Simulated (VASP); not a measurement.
Write the native input for VASP 6.6.1 that does the following.

```
Task                   : single point
Functional             : PBE
Potentials or basis    : VASP PAW PBE potentials, release 64 (Sn_d)
Cutoff                 : 400 eV
k mesh                 : 9 × 9 × 6
Occupations            : gaussian, width 0.1 eV
Spin                   : no spin polarisation
Dipole correction      : no
Further INCAR settings : ALGO = Normal; EDIFF = 1e-06; NBANDS = 21
```

The structure of Sn lies in POSCAR:

```
Sn
1.0
    4.1324714534      0.0000000000      0.0000000000
   -2.0662357267      3.5788252590      0.0000000000
    0.0000000000      0.0000000000      6.8764668100
Sn
2
Direct
    0.3333333300      0.6666666700      0.6671839500
    0.6666666700      0.3333333300      0.3328160500
```

These files were run (other wordings do the same):

INCAR

```
PREC = Accurate
ENCUT = 400
EDIFF = 1E-6
ISMEAR = 0
SIGMA = 0.1
LREAL = F
LASPH = T
NELM = 120
ALGO = Normal
ISIF = 2
LWAVE = F
LCHARG = F
GGA = PE
NBANDS = 21
GGA_COMPAT = F
```

KPOINTS

```
Automatic mesh
0
Gamma
  9 9 6
```

Potentials or basis: VASP PAW PBE potentials, release 64 (Sn_d).

Run with:

```bash
$ cat potpaw_PBE.64/Sn_d/POTCAR > POTCAR
$ mpirun -np 1 vasp_std > vasp.out
```

It gave:

The pressure is -4.4 GPa and the largest force is 0.235 eV/Å. The band gap on the k mesh is zero (band 14 reaches 4.70 eV, above the bottom of band 15 at 1.18 eV).

Caveat: spin-orbit coupling is left out, which moves the levels of the heavy elements.

Run time: 43 s on 1 thread of Intel(R) Xeon(R) Platinum 8488C (Sapphire Rapids), with other jobs on the host, peak memory 0.21 GiB.
